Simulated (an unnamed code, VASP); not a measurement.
# TiTe in VASP and in the unnamed code

File INCAR:

```
SYSTEM = TiTe
ALGO     = Normal         ! electronic algorithm
EDIFF    = 1E-7           ! SCF threshold, eV
ENCUT    = 520            ! plane-wave cutoff, eV
GGA      = PE             ! functional
ISIF     = 2              ! what is computed and relaxed
ISMEAR   = -1             ! smearing method
LASPH    = .TRUE.         ! aspherical terms in the spheres
LCHARG   = .FALSE.        ! write CHGCAR
LREAL    = .FALSE.        ! projectors in reciprocal space
LWAVE    = .FALSE.        ! write WAVECAR
NBANDS   = 16             ! bands
NELM     = 80             ! most SCF steps
PREC     = Accurate       ! precision mode
SIGMA    = 0.05           ! smearing width, eV
```

File KPOINTS:

```
k-points
0
G
  7 7 7
  0 0 0
```

File POSCAR:

```
TiTe
1.0
    3.6310931200      0.0000000000      0.0000000000
    0.0000000000      3.6310931200      0.0000000000
    0.0000000000      0.0000000000      3.6310931200
Ti Te
1 1
Direct
    0.0000000000      0.0000000000      0.0000000000
    0.5000000000      0.5000000000      0.5000000000
```

Contents of input.yaml:

```yaml
crystal:
  lattice:
    - [3.63109312, 0.0, 0.0]
    - [0.0, 3.63109312, 0.0]
    - [0.0, 0.0, 3.63109312]
  atoms:
    - { symbol: Ti, position: [0.0, 0.0, 0.0] }
    - { symbol: Te, position: [0.5, 0.5, 0.5] }
kpoints:
  mp_grid: { grid: [7, 7, 7] }
scf:
  occupations: { method: fermi_dirac, width: 0.05 }
hamiltonian:
  xc: pbe
  pseudopotentials: { kind: all_electron, lapw: { basis_error: 0.001 } }
output:
  forces: true
  stress: true
  eigenvalues: true
  populations: true
```

Alike in both runs: task single point; functional PBE; k mesh 7 × 7 × 7; occupations fermi-dirac, width 0.05 eV; no spin polarisation.

```csv
,VASP,unnamed code
version,VASP 6.6.1,unnamed code
potentials or method,"VASP PAW PBE potentials, release 64 (Ti_sv, Te), cutoff 520 eV","all-electron LAPW, scalar-relativistic"
```

|  | VASP | unnamed code | unnamed code less VASP |
| --- | --- | --- | --- |
| gap on the k mesh at the Fermi level (eV) | none | none | - |
| pressure (GPa) | -11.0 | -11.1 | -0.03 |

A gap of «none» marks a metal or a gap that the smearing closes. The unnamed code ran all-electron here, and VASP with PAW potentials.

Neither program's run includes spin-orbit coupling.

How long it took:

- unnamed code: 9.3 s of wall time on 1 thread of an Arm Neoverse N1, started by `dft run input.yaml --threads 1 --pin off --max-ram 3072MiB --backend cpu --events-out ev --progress --plain --runs-dir out`.

Each time is that of a single run on a host shared with other jobs, which can slow it. A time includes anything else that the run computed. The unnamed code was a development build. These times show the scale of the cost.
